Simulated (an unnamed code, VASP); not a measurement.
## One calculation of BiTe, two programs

INCAR

```
SYSTEM = BiTe
  ALGO = Normal
  EDIFF = 1E-6
  ENCUT = 500
  GGA = PE
  GGA_COMPAT = .False.
  ISIF = 2
  ISMEAR = 0
  LASPH = .True.
  LCHARG = .True.
  LELF = .True.
  LREAL = .False.
  LVHAR = .True.
  LWAVE = .False.
  NBANDS = 18
  NELM = 120
  PREC = Accurate
  SIGMA = 0.15
```

The input KPOINTS:

```
k-points
0
Gamma
  12 12 12
  0 0 0
```

POSCAR

```
BiTe
1.0
    0.0000000000      3.2511939987      3.2511939987
    3.2511939987      0.0000000000      3.2511939987
    3.2511939987      3.2511939987      0.0000000000
Bi Te
1 1
Direct
   -0.0203484414      0.0203484414      0.0406874926
    0.5333262180      0.4666737820      0.4333629429
```

Input for the unnamed code:

```yaml
crystal:
  lattice:
    - [0.0, 3.2511939987, 3.2511939987]
    - [3.2511939987, 0.0, 3.2511939987]
    - [3.2511939987, 3.2511939987, 0.0]
  atoms:
    - { symbol: Bi, position: [-0.0203484414, 0.0203484414, 0.0406874926] }
    - { symbol: Te, position: [0.533326218, 0.466673782, 0.4333629429] }
basis:
  ecutwfc: 420
kpoints:
  mp_grid: { grid: [12, 12, 12] }
hamiltonian:
  xc: pbe
scf:
  occupations: { method: gaussian, width: 0.15 }
output:
  forces: true
  stress: true
  eigenvalues: true
```

Change from the starting cell: mode 4 frozen in at -0.325 Å and mode 5 at -0.108 Å (largest displacements).

Alike in both runs: task single point; functional PBE; k mesh 12 × 12 × 12; occupations gaussian, width 0.15 eV; no spin polarisation.

|  | VASP | unnamed code |
| --- | --- | --- |
| version | VASP 6.6.1 | unnamed code |
| potentials or method | VASP PAW PBE potentials, release 64 (Bi_d, Te) | scalar-relativistic, plane waves, PAW |
| plane-wave cutoff (eV) | 500 | 420 |
| valence electrons in the cell | 21 | 31 |

|  | VASP | unnamed code | unnamed code less VASP |
| --- | --- | --- | --- |
| gap on the k mesh at the Fermi level (eV) | none | none | - |
| pressure (GPa) | 5.4 | 5.4 | +0.01 |
| traceless stress, the component that is largest in VASP (GPa) | 4.84 | 4.77 | -0.070 |
| rms of the force components (eV/Å) | 1.179 | 1.169 | -0.0095 |

Atom by atom the forces differ by 0.010 eV/Å (rms over components). A gap of «none» marks a metal or a gap that the smearing closes. The functional is the same, so the differences come from potentials, cutoffs and numerics. VASP's potentials hold 21 valence electrons a cell and the unnamed code's 31, so a difference there can come from the potentials and not from the codes.

Spin-orbit coupling is off throughout.

Cost of the runs:

|  | unnamed code | VASP |
| --- | --- | --- |
| wall time | 56 s | not given |
| run on | 1 thread | 1 core |
| processor | Arm Neoverse V2 | virtual AMD Turin |
| launch command | `dft run input.yaml --threads 1 --pin off --max-ram 2048MiB --backend cpu --events-out ev --progress --plain --runs-dir out` | `mpirun -np 1 vasp_std > vasp.out` |

Each run was timed once on a host shared with other jobs, which can slow it. A time includes anything else that the run computed. The unnamed code was a development build. These times show the scale of the cost.
